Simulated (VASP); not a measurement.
In:

```
In
1.0
     3.33548    0.00000    0.00000
    -1.66774    2.88862    0.00000
     0.00000    0.00000    5.50914
In
2
Cartesian
  0.0000 1.9257 1.3773
  1.6677 0.9629 4.1319
```

This isn't the form of In at room conditions, which is tetragonal.

```yaml
Program: VASP 6.6.1
Task: relaxation of cell and atoms
Functional: PBEsol
Potentials_or_basis: VASP PAW PBE potentials, release 64 (In_d)
Cutoff: 500 eV
k_mesh: 6 × 6 × 3
Occupations: fermi-dirac, width 0.1 eV
Spin: no spin polarisation
```

At the start: pressure -1.1 GPa; volume 26.54 Å³/atom.

**Question.** Where does the relaxation end?

**Answer.** Over 5 steps the energy falls by 18.0 meV/atom and the volume is 25.80 Å³/atom (-2.8 %); space group P6_3/mmc (No. 194, to 0.1 Å) before and after.

The path:
| step | energy change (eV) | largest force (eV/Å) | pressure (GPa) | volume (Å³) |
| --- | --- | --- | --- | --- |
| 1 | 0.0000 | 0.0000 | -1.11 | 53.08 |
| 2 | -0.0319 | 0.0000 | -0.11 | 51.66 |
| 3 | -0.0349 | 0.0000 | 0.34 | 51.20 |
| 4 | -0.0350 | 0.0000 | 0.44 | 51.11 |
| 5 | -0.0360 | 0.0000 | 0.03 | 51.60 |

Final structure:
```
In
1.0
     3.36519    0.00000    0.00000
    -1.68259    2.91434    0.00000
     0.00000    0.00000    5.26188
In
2
Direct
  0.33333 0.66667 0.25000
  0.66667 0.33333 0.75000
```

Caveat: the k points lie up to 0.40 Å⁻¹ apart in the final cell, too coarse for converged energies and pressures of a metal; the PAW data sets were made with another functional, which shifts forces and pressure a little.

Run time: the PBEsol cell relaxation behind this (2 atoms in its input) took 35 s (wall time) on one MPI rank of Intel Xeon 8481C. The command was `mpirun -np 1 vasp_std > vasp.out`. The host was shared, so the time is rough.
